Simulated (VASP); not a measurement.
Here is a VASP 6.6.1 calculation.

INCAR

```
  PREC = Accurate
  ENCUT = 520
  EDIFF = 1E-7
  ISMEAR = -1
  SIGMA = 0.05
  LREAL = False
  LASPH = True
  NELM = 80
  ALGO = Normal
  ISIF = 2
  LWAVE = False
  LCHARG = False
  GGA = RP
  IVDW = 13
  NBANDS = 12
```

Contents of KPOINTS:

```
Automatic mesh
0
Gamma
  9 9 9
```

The input POSCAR:

```
As
1.0
    1.8778722741      1.0841900629      3.2732055150
   -1.8778722741      1.0841900629      3.2732055150
    0.0000000000     -2.1683801259      3.2732055150
As
2
Direct
    0.2324550828      0.2324550828      0.2324550828
    0.7675449172      0.7675449172      0.7675449172
```

Potentials or basis: VASP PAW PBE potentials, release 64 (As).

Launch:

```console
$ cat potpaw_PBE.64/As/POTCAR > POTCAR
$ mpirun -np 1 vasp_std > vasp.out
```

(1) Predict the dispersion energy per atom.

(2) Predict the band gap on the k mesh.

(3) Predict the pressure.

Results:

(1) -0.973 eV.

(2) zero (filled and empty bands touch).

(3) 0.3 GPa.

Caveat: the PAW data sets were made with another functional, which shifts forces and pressure a little; pairwise dispersion overbinds metals, which lowers pressure and volume.

Run time: the RPBE+D4 single point behind this (2 atoms in its input) took 17 s of wall time on one MPI rank of AMD EPYC 9R45 (Zen 5). The host was shared, so the time is rough.
